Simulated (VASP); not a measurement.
## Al2Ru: single point with r2SCAN

Crystal: Al2Ru.

```
Al Ru
1.0
     0.00000    3.98951    4.17188
     2.35336    0.00000    4.17188
     2.35336    3.98951    0.00000
Al Ru
4 2
Direct
  0.07905 0.42095 0.07905
  0.42095 0.07905 0.42095
  0.17095 0.82905 0.17095
  0.82905 0.17095 0.82905
  0.75000 0.75000 0.75000
  0.50000 0.50000 0.50000
```

This cell differs from its parent crystal: strain +0.000 along x and y, -0.050 along z.

```
Program             : VASP 6.6.1
Task                : single point
Functional          : r2SCAN
Potentials or basis : VASP PAW PBE potentials, release 64 (Al, Ru_pv)
Cutoff              : 520 eV
k mesh              : 10 × 10 × 10
Occupations         : gaussian, width 0.03 eV
Spin                : no spin polarisation
```

| Quantity | Value |
| --- | --- |
| Pressure | 11.9 GPa |
| Largest force | 0.077 eV/Å |
| Band gap on the k mesh | 0.48 eV (least direct gap 1.42 eV) |

Forces on the atoms (eV/Å):
```
Al   0.000 -0.077  0.000
Al   0.000  0.077  0.000
Al   0.000  0.077  0.000
Al   0.000 -0.077  0.000
Ru   0.000  0.000  0.000
Ru   0.000  0.000  0.000
```

Stress tensor (GPa, compression positive):
```
 6.26  0.00  0.00
 0.00  4.93  0.00
 0.00  0.00 24.46
```

Levels at points of the mesh, in eV from the valence-band top:
| k point | band 18 | band 19 | band 20 | band 21 | band 22 | band 23 |
| --- | --- | --- | --- | --- | --- | --- |
| (0.00, 0.00, 0.00) | -1.35 | -1.07 | 0.00 | 2.31 | 2.73 | 2.88 |
| (0.50, 0.00, 0.00) | -2.07 | -0.97 | -0.72 | 0.70 | 1.20 | 2.33 |
| (0.50, 0.50, 0.00) | -1.47 | -1.36 | -1.36 | 2.47 | 2.47 | 3.04 |
| (0.50, 0.00, 0.50) | -2.19 | -1.31 | -1.31 | 2.39 | 2.39 | 3.60 |
| (0.00, 0.50, 0.50) | -2.59 | -1.08 | -1.08 | 0.69 | 0.69 | 5.41 |

Wall time 15 min on 1 thread of Intel(R) Xeon(R) Platinum 8559C (Emerald Rapids) (shared host), peak memory 0.47 GiB.

Caveat: the cell differs from its parent crystal (strain +0.000 along x and y, -0.050 along z); the stress differs along the axes, from 5 to 24 GPa; the PAW data sets were made with another functional, which shifts forces and pressure a little. A k mesh can miss the band edges.
